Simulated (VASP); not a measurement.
# Ga16As16C (a cell with a defect) in VASP: settings compared

Aim: see how the results for Ga16As16C (a cell with a defect) move with the level of theory and the settings. Levels: r2SCAN, PBE. Tasks: single point.

All numbers are computed with VASP 6.6.1; they aren't measurements. Logs are shortened: lines on timing, memory, paths and dates and some standing lists are left out, and cuts for length are marked.

**1. The cell of the first run**

The cell holds a defect, 33 atoms: a = 9.812 Å, b = 9.812 Å, c = 9.812 Å, α = 109.47°, β = 109.47°, γ = 109.47°.

**2. Single point, r2SCAN**

Input file POSCAR:

```
Ga16As16C
1.0
   -5.6649742041      5.6649742041     -5.6649742041
    5.6649742041      5.6649742041      5.6649742041
    5.6649742041     -5.6649742041     -5.6649742041
Ga As C
16 16 1
Direct
   -0.0037827626      0.0035836085     -0.0071482872
    0.0327670183      0.2741811424      0.7706409758
    0.0048873059      0.5079914048      0.4974572082
   -0.0322081524      0.7417182728      0.2381454824
    0.2468349263     -0.0094650309      0.7398227319
    0.2375099553      0.2331210010      0.4744385875
    0.2555503282      0.5176927747      0.2677406194
    0.2434871101      0.7684257321      0.0102673392
    0.5002150936      0.0041236608      0.4990808887
    0.5005241824      0.2638431589      0.2500480858
    0.5000143530      0.4509257981     -0.0737488382
    0.5005587039      0.7478704226      0.7732460688
    0.7574467655      0.0254863100      0.2672432317
    0.7541668675      0.2441812705     -0.0064868514
    0.7632377926      0.4960226988      0.7374110521
    0.7450408239      0.7623316592      0.5123759385
    0.0072391062      0.0083990508      0.7506033540
    0.0151988784      0.2683921102      0.5118096181
   -0.0065400103      0.5016877998      0.2440137445
   -0.0143068531      0.7535630424     -0.0029894248
    0.2353070200     -0.0131664195      0.4848321277
    0.2441975896      0.2547324587      0.2374130803
    0.2804294206      0.5458257122      0.0384301728
    0.2477106519      0.7489936454      0.7561839256
    0.5004170608      0.0166231301      0.2532525728
    0.5005115399      0.2350202066     -0.0117979278
    0.5003655222      0.4814825071      0.6974286837
    0.5003904409      0.7632099796      0.5240692430
    0.7534452754      0.0017750327      0.0089265920
    0.7651345394      0.2516856360      0.7497222534
    0.7567804895      0.5110202400      0.4937955429
    0.7199702156      0.7657942562      0.2582062367
    0.5001814590      0.6445774588      0.0591822261
```

Input file INCAR.step1:

```
PREC = Accurate
ENCUT = 580
ISMEAR = -1
SIGMA = 0.01
LREAL = Auto
LASPH = True
NELM = 120
NBANDS = 168
GGA = PE
ALGO = Normal
EDIFF = 1E-5
LWAVE = True
LCHARG = False
GGA_COMPAT = False
```

Input file INCAR.step2:

```
PREC = Accurate
ENCUT = 580
EDIFF = 1E-6
ISMEAR = -1
SIGMA = 0.01
LREAL = Auto
LASPH = True
NELM = 120
ALGO = Normal
ISIF = 2
LWAVE = False
LCHARG = False
METAGGA = R2SCAN
LMIXTAU = True
NBANDS = 168
ISTART = 1
GGA_COMPAT = False
```

Input file KPOINTS:

```
Automatic mesh
0
Gamma
  1 1 1
  0.25 0.25 0.25
```

Potentials or basis: VASP PAW PBE potentials, release 64 (Ga_d, As, C).

Launch:

```console
$ cat potpaw_PBE.64/Ga_d/POTCAR potpaw_PBE.64/As/POTCAR potpaw_PBE.64/C/POTCAR > POTCAR
$ cp INCAR.step1 INCAR
$ mpirun -np 1 vasp_std > vasp.out
$ cp INCAR.step2 INCAR
$ mpirun -np 1 vasp_std > vasp.out
```

OUTCAR:

```text
PREC = Accurate
   ENCUT = 580
   EDIFF = 1E-6
   ISMEAR = -1
   LREAL = Auto
   LASPH = True
   NELM = 120
   ISIF = 2
   METAGGA = R2SCAN
   ISTART = 1

 ion  position               nearest neighbor table
   1  0.996  0.004  0.993-  17 2.43  22 2.43  29 2.43  20 2.44
   2  0.033  0.274  0.771-  18 2.47  17 2.47  30 2.49  23 2.58
   3  0.005  0.508  0.497-  19 2.43  31 2.43  24 2.43  18 2.43
   4  0.968  0.742  0.238-  20 2.47  19 2.47  21 2.49  32 2.58
   5  0.247  0.991  0.740-  24 2.43  26 2.44  17 2.45  21 2.45
   6  0.238  0.233  0.474-  27 2.42  22 2.42  18 2.44  21 2.45
   7  0.256  0.518  0.268-  23 2.44  28 2.44  19 2.45  22 2.46
   8  0.243  0.768  0.010-  23 2.42  20 2.44  25 2.45  24 2.45
   9  0.500  0.004  0.499-  25 2.46  28 2.46  30 2.50  21 2.50
  10  0.501  0.264  0.250-  25 2.44  31 2.45  22 2.45  26 2.49
  11  0.500  0.451  0.926-  33 1.91  27 2.36  26 2.39
  12  0.501  0.748  0.773-  29 2.43  24 2.43  27 2.47  28 2.50
  13  0.757  0.025  0.267-  32 2.42  18 2.44  25 2.45  29 2.45
  14  0.754  0.244  0.994-  29 2.43  26 2.44  19 2.45  30 2.45
  15  0.763  0.496  0.737-  27 2.42  31 2.42  20 2.44  30 2.45
  16  0.745  0.762  0.512-  32 2.44  28 2.44  17 2.45  31 2.46
  17  0.007  0.008  0.751-   1 2.43   5 2.45  16 2.45   2 2.47
[... 13 lines left out ...]
  31  0.757  0.511  0.494-  15 2.42   3 2.43  10 2.45  16 2.46
  32  0.720  0.766  0.258-  33 1.95  13 2.42  16 2.44   4 2.58
  33  0.500  0.645  0.059-  11 1.91  23 1.95  32 1.95

  LATTYP: Found a body centered cubic cell.
 ALAT       =    11.3299484082

  Lattice vectors:

 A1 = (  -5.6649742041,   5.6649742041,  -5.6649742041)
 A2 = (   5.6649742041,   5.6649742041,   5.6649742041)
 A3 = (   5.6649742041,  -5.6649742041,  -5.6649742041)

Analysis of symmetry for initial positions (statically):
=====================================================================
 Subroutine PRICEL returns:
 Original cell was already a primitive cell.

 Routine SETGRP: Setting up the symmetry group for a
 body centered cubic supercell.

 Subroutine GETGRP returns: Found  1 space group operations
 (whereof  1 operations were pure point group operations)
 out of a pool of 48 trial point group operations.

The static configuration has the point symmetry C_1 .

Analysis of symmetry for dynamics (positions and initial velocities):
=====================================================================
 Subroutine PRICEL returns:
 Original cell was already a primitive cell.

 Routine SETGRP: Setting up the symmetry group for a
 body centered cubic supercell.

 Subroutine GETGRP returns: Found  1 space group operations
 (whereof  1 operations were pure point group operations)
 out of a pool of 48 trial point group operations.

The dynamic configuration has the point symmetry C_1 .

 Subroutine INISYM returns: Found  1 space group operations
 (whereof  1 operations are pure point group operations),
 and found     1 'primitive' translations

----------------------------------------------------------------------------------------

                                     Primitive cell

  volume of cell :     727.1999

  direct lattice vectors                    reciprocal lattice vectors
    -5.664974204  5.664974204 -5.664974204     0.000000000  0.088261655 -0.088261655
     5.664974204  5.664974204  5.664974204     0.088261655  0.088261655  0.000000000
     5.664974204 -5.664974204 -5.664974204     0.088261655  0.000000000 -0.088261655

  length of vectors
     9.812023145  9.812023145  9.812023145     0.124820830  0.124820830  0.124820830

  position of ions in fractional coordinates (direct lattice)
     0.996217237  0.003583609  0.992851713
     0.032767018  0.274181142  0.770640976
     0.004887306  0.507991405  0.497457208
     0.967791848  0.741718273  0.238145482
     0.246834926  0.990534969  0.739822732
     0.237509955  0.233121001  0.474438588
[... 25 lines left out ...]
     0.719970216  0.765794256  0.258206237
     0.500181459  0.644577459  0.059182226

  ion indices of the primitive-cell ions
   primitive index   ion index
                 1           1
                 2           2
                 3           3
                 4           4
                 5           5
                 6           6
[... 25 lines left out ...]
                32          32
                33          33

----------------------------------------------------------------------------------------

 KPOINTS: Automatic mesh

Automatic generation of k-mesh.
 Grid dimensions read from file:
 generate k-points for:    1    1    1

 Generating k-lattice:

  Cartesian coordinates                     Fractional coordinates (reciprocal lattice)
     0.000000000  0.088261655 -0.088261655     1.000000000  0.000000000  0.000000000
     0.088261655  0.088261655  0.000000000     0.000000000  1.000000000  0.000000000
     0.088261655  0.000000000 -0.088261655     0.000000000  0.000000000  1.000000000

  Length of vectors
     0.124820830  0.124820830  0.124820830

  Shift w.r.t. Gamma in fractional coordinates (k-lattice)
     0.250000000  0.250000000  0.250000000

 Subroutine IBZKPT returns following result:
 ===========================================

 Found      1 irreducible k-points:

 Following reciprocal coordinates:
            Coordinates               Weight
  0.250000  0.250000  0.250000      2.000000
   k-points           NKPTS =      1   k-points in BZ     NKDIM =      1   number of bands    NBANDS=    168
   number of dos      NEDOS =    301   number of ions     NIONS =     33
   total plane-waves  NPLWV = 512000
   dimension x,y,z NGX =    80 NGY =   80 NGZ =   80
   dimension x,y,z NGXF=   160 NGYF=  160 NGZF=  160
   ions per type =              16  16   1
   NGX,Y,Z   is equivalent  to a cutoff of  13.55, 13.55, 13.55 a.u.
   NGXF,Y,Z  is equivalent  to a cutoff of  27.11, 27.11, 27.11 a.u.
 SYSTEM =  unknown system
   PREC   = accura    normal or accurate (medium, high low for compatibility)
   ISTART =      1    job   : 0-new  1-cont  2-samecut
   ICHARG =      0    charge: 1-file 2-atom 10-const
   ISPIN  =      1    spin polarized calculation?
   LNONCOLLINEAR =      F non collinear calculations
   LSORBIT =      F    spin-orbit coupling
   LASPH  =      T    aspherical Exc in radial PAW
   ENCUT  =  580.0 eV  42.63 Ry    6.53 a.u.  19.27 19.27 19.27*2*pi/ulx,y,z
   NELM   =    120;   NELMIN=  2; NELMDL=  0     # of ELM steps
   EDIFF  = 0.1E-05   stopping-criterion for ELM
   LREAL  =      T    real-space projection
   EDIFFG = 0.1E-04   stopping-criterion for IOM
   NSW    =      0    number of steps for IOM
   IBRION =     -1    ionic relax: 0-MD 1-quasi-New 2-CG
   NFREE  =      0    steps in history (QN), initial steepest desc. (CG)
   ISIF   =      2    stress and relaxation
   ISYM   =      2    0-nonsym 1-usesym 2-fastsym
   POTIM  = 0.5000    time-step for ionic-motion
   TEBEG  =    0.0;   TEEND  =   0.0 temperature during run
   PSTRESS=    0.0 pullay stress
   NELECT =     292.0000    total number of electrons
   NUPDOWN=      -1.0000    fix difference up-down
   EMIN   =  10.00;   EMAX   =-10.00  energy-range for DOS
   EFERMI =   0.00;   METHOD = LEGACY
   ISMEAR =    -1;   SIGMA  =   0.01  broadening in eV -4-tet -1-fermi 0-gaus
   EFERMI_NEDOS =   21; number of points for ismear=-14 and -15
   IALGO  =     38    algorithm
   IMIX   =      4    mixing-type and parameters
     AMIX     =   0.40;   BMIX     =  1.00
     AMIX_MAG =   1.60;   BMIX_MAG =  1.00
  volume/ion in A,a.u.               =      22.04       148.71
  Fermi-wavevector in a.u.,A,eV,Ry     =   1.207771  2.282356 19.846958  1.458710
  Thomas-Fermi vector in A             =   2.343399
   LORBIT       =      0    0 simple, 1 ext, 2 COOP (PROOUT), +10 PAW based schemes
   METAGGA = R2SCAN    functional components
   LHFCALC =     F    Hartree Fock is set to
   AEXX    =    0.0000 exact exchange contribution
   IVDW    =     0    specifies the selected vdW correction
   LEPSILON=     F    determine dielectric tensor
   LRPA    =     F    only Hartree local field effects (RPA)
 non-spin polarized calculation
  energy-cutoff  :      580.00
  volume of cell :      727.20
 maximum number of plane-waves:     23236
 NGX is ok and might be reduce to    80
   NGX = 39   NGY = 39   NGZ = 39

 number of electron     291.9999986 magnetization

 Free energy of the ion-electron system (eV)
  ---------------------------------------------------
  ext. energy  EPLUGINS =         0.00000000
  ---------------------------------------------------
  free energy    TOTEN  =      -435.79730525 eV

  energy without entropy =     -435.79730525  energy(sigma->0) =     -435.79730525

 E-fermi :   4.0829     XC(G=0): -10.2929

 val. band max:        3.8439028206   @ k =   0.2500   0.2500   0.2500
 cond. band min:       5.1029040633   @ k =   0.2500   0.2500   0.2500
 fundamental gap:      1.2590012427
 Fermi energy:         4.0829000777

 k-point     1 :       0.2500    0.2500    0.2500
  band No.  band energies     occupation
      1     -11.6989      2.00000
      2     -11.6642      2.00000
      3     -11.6635      2.00000
      4     -11.6576      2.00000
      5     -11.6570      2.00000
      6     -11.6484      2.00000
[... 150 lines left out ...]
    157       6.2440      0.00000
    158       6.2503      0.00000
 [bands above 158 left out]

------------------------ aborting loop because EDIFF is reached ----------------------------------------

  FORCE on cell =-STRESS in cart. coord.  units (eV):
  Direction    XX          YY          ZZ          XY          YZ          ZX
  --------------------------------------------------------------------------------------
  -------------------------------------------------------------------------------------
  Total       13.2136450      2.6591974      2.6581085     -0.8311792      2.6791763     -0.8038555
  in kB       29.1124942      5.8587822      5.8563832     -1.8312661      5.9028000     -1.7710661
  external PRESSURE =      13.6092199 kB  Pullay stress =       0.0000000 kB

 VOLUME and BASIS-vectors are now :
 -----------------------------------------------------------------------------
  energy-cutoff  :      580.00
  volume of cell :      727.20
      direct lattice vectors                 reciprocal lattice vectors
    -5.664974204  5.664974204 -5.664974204     0.000000000  0.088261655 -0.088261655
     5.664974204  5.664974204  5.664974204     0.088261655  0.088261655  0.000000000
     5.664974204 -5.664974204 -5.664974204     0.088261655  0.000000000 -0.088261655

 POSITION                                       TOTAL-FORCE (eV/Angst)
 -----------------------------------------------------------------------------------
      0.00124      0.03937    -11.24772         0.012609     -0.008801     -0.012453
      5.73327     -2.62681     -2.99806        -0.033753     -0.035880      0.027855
      5.66815      0.08736      0.03199         0.013819     -0.008779      0.000493
      0.06839      8.33524     -2.62979        -0.028883      0.023510     -0.028352
      8.40412      2.81859      0.02196         0.005136     -0.016248     -0.023413
      2.66282     -0.02157     -2.71255         0.021564      0.063528      0.009176
[... 25 lines left out ...]
      1.72232      6.95409     -1.20314         0.056262      0.032412     -0.035437
      1.15327      6.14976      0.48273        -0.195541     -0.056460     -0.063194
 -----------------------------------------------------------------------------------
    total drift:                               -0.013751      0.010634      0.009541

  FREE ENERGIE OF THE ION-ELECTRON SYSTEM (eV)
  ---------------------------------------------------
  free  energy   TOTEN  =      -435.7973052475 eV

  energy  without entropy=     -435.7973052474  energy(sigma->0) =     -435.79730525
```

Wall time 40 min (1 thread of Intel Xeon 8259CL, shared host); peak memory 1.1 GiB.

Results:

```
Free energy            : -435.7973 eV
Pressure               : 1.4 GPa
Largest force          : 0.213 eV/Å
Band gap on the k mesh : 1.26 eV
```

Forces in eV/Å, atoms in the order of the input:
```
Ga   0.013 -0.009 -0.012
Ga  -0.034 -0.036  0.028
Ga   0.014 -0.009  0.000
Ga  -0.029  0.024 -0.028
Ga   0.005 -0.016 -0.023
Ga   0.022  0.064  0.009
Ga  -0.031  0.027  0.035
Ga  -0.038 -0.033 -0.036
Ga  -0.036 -0.013 -0.015
Ga  -0.005 -0.012 -0.013
Ga   0.104  0.053  0.037
Ga  -0.022  0.042  0.049
Ga  -0.036 -0.034 -0.027
Ga   0.006 -0.027 -0.008
Ga   0.019  0.008  0.057
Ga  -0.029  0.042  0.026
As   0.024 -0.022 -0.006
As  -0.029 -0.013  0.037
As   0.014 -0.002 -0.024
As  -0.024  0.039 -0.008
As   0.060  0.032  0.000
As  -0.008 -0.038 -0.021
As   0.078 -0.030  0.038
As  -0.001  0.021  0.031
As   0.028 -0.001 -0.002
As  -0.009  0.068  0.074
As   0.073 -0.140 -0.140
As  -0.051  0.025  0.033
As   0.007  0.026  0.016
As   0.065  0.010  0.025
As  -0.011 -0.022 -0.034
As   0.056  0.032 -0.035
C   -0.196 -0.056 -0.063
```

Stress tensor (GPa, compression positive):
```
 2.91 -0.18 -0.18
-0.18  0.59  0.59
-0.18  0.59  0.59
```

Caveat: the k points lie up to 0.78 Å⁻¹ apart; the PAW data sets were made with another functional, which shifts forces and pressure a little.

**3. Single point, PBE, collinear spin**

Input file INCAR:

```
ALGO = Normal
EDIFF = 1E-6
ENCUT = 520
GGA = PE
GGA_COMPAT = False
ISIF = 2
ISMEAR = -1
ISPIN = 2
LASPH = True
LCHARG = False
LORBIT = 11
LREAL = Auto
LWAVE = False
MAGMOM = 0.02 0 0.01 0 0 0.01 0 0 0 0 0 0 0 0.02 0 0 0 0 0.01 0 0 0.01 0 0.01 0.01 0 0.01 0 0 0 0 0.01 0.4
NBANDS = 172
NELECT = 293.0
NELM = 200
NUPDOWN = 1.0
PREC = Accurate
SIGMA = 0.01
```

Input file KPOINTS:

```
k-points
0
Gamma
  1 1 1
```

Input file POSCAR:

```
Ga16As16C
1.0
   -5.6649742041      5.6649742041     -5.6649742041
    5.6649742041      5.6649742041      5.6649742041
    5.6649742041     -5.6649742041     -5.6649742041
Ga As C
16 16 1
Direct
    0.0177174232      0.0070734722     -0.0090992750
   -0.0024323691      0.2480176335      0.7357207116
   -0.0099172566      0.4842503143      0.4878258076
   -0.0033056992      0.7584762007      0.2547048827
    0.2417841628     -0.0164699908      0.7438530824
    0.2339253882      0.2408535764      0.4879062842
    0.2517369612      0.5023366927      0.2587176313
    0.2274148057      0.7369257074     -0.0057700197
    0.4894969529     -0.0092563486      0.5046072888
    0.5073883840      0.2467759292      0.2544147277
    0.4867469783      0.4777848412     -0.0057031247
    0.4982026449      0.7486208982      0.7796614143
    0.6942708951     -0.0548901042      0.2246124892
    0.7571880758      0.2684974046     -0.0086441783
    0.7330422201      0.4922188349      0.7437517611
    0.7403361611      0.7400466978      0.5043707143
   -0.0028319351     -0.0036596018      0.7361547944
   -0.0311243829      0.2193315056      0.4652267660
    0.0021486590      0.5131914071      0.2521057208
   -0.0191154164      0.7471645445     -0.0048658796
    0.2455466118      0.0015650969      0.5035565884
    0.2620380239      0.2524947489      0.2517310697
    0.2414820617      0.4917954535     -0.0005598752
    0.2330258871      0.7314392167      0.7444001532
    0.4726031067     -0.0147833890      0.2508534109
    0.4968900739      0.2311726210     -0.0048061016
    0.4811411173      0.4835992980      0.7445263463
    0.4993411666      0.7497574263      0.5231269321
    0.8623411005      0.1125727911      0.0906663995
    0.7459186453      0.2476136053      0.7363127045
    0.7506270683      0.4957541207      0.5031695914
    0.7348536059      0.7234323741      0.2506545105
    0.6658966961      0.9166996251      0.0090592009
```

Potentials or basis: VASP PAW PBE potentials, release 64 (Ga_d, As, C).

Launch:

```console
$ cat potpaw_PBE.64/Ga_d/POTCAR potpaw_PBE.64/As/POTCAR potpaw_PBE.64/C/POTCAR > POTCAR
$ mpirun -np 1 vasp_gam > vasp.out
```

Run time: 19 min. Hardware: 1 thread of Intel Xeon 8259CL, shared host; peak memory 1.4 GiB.

It converged, with:

| Item | Value |
| --- | --- |
| Free energy | -128.4178 eV |
| Largest force | 0.346 eV/Å |
| Net moment | 1.00 μB per cell |
| Site moments | Ga +0.03, -0.00, +0.01, +0.00 (each value once); As +0.00, -0.00, +0.01 (each value once); C +0.33 μB |
| Valence electrons inside the program's atomic spheres | Ga 11.72, 11.67, 11.68, 11.70, 11.69, 11.64, 11.76, 11.77 (each value once); As 2.87, 2.81, 2.86, 2.85, 2.88, 2.84, 2.83, 2.91 (each value once); C 2.36 |

Forces on the atoms (eV/Å):
```
Ga  -0.137  0.049  0.076
Ga  -0.002 -0.020  0.004
Ga   0.108  0.045  0.002
Ga   0.140 -0.043 -0.014
Ga  -0.036  0.019  0.007
Ga  -0.005  0.043 -0.103
Ga  -0.036  0.059  0.039
Ga  -0.067  0.023 -0.015
Ga   0.025  0.082  0.003
Ga   0.028 -0.041 -0.134
Ga   0.018  0.019  0.068
Ga   0.052 -0.008 -0.043
Ga   0.017 -0.241 -0.031
Ga  -0.074  0.046  0.136
Ga  -0.014  0.021  0.031
Ga  -0.011  0.077 -0.024
As  -0.149 -0.209 -0.184
As  -0.100 -0.094  0.104
As  -0.057  0.097 -0.098
As   0.064  0.108  0.319
As   0.109  0.052 -0.029
As   0.092  0.107  0.044
As   0.211  0.096 -0.215
As   0.081 -0.108  0.113
As  -0.102 -0.061 -0.107
As  -0.321  0.109 -0.068
As  -0.113 -0.111 -0.082
As   0.063 -0.069 -0.065
As   0.099  0.294 -0.096
As   0.184 -0.203  0.150
As   0.030  0.053 -0.110
As   0.116 -0.062  0.109
C   -0.213 -0.128  0.216
```

Caveat: the k points lie up to 0.78 Å⁻¹ apart; the cell carries a net charge on a neutralising background, which shifts energy and pressure; the cell is charged against a uniform background, so pressure and absolute levels hang on convention; the total moment is fixed, so each spin has its own Fermi level and the state may be an excited one.
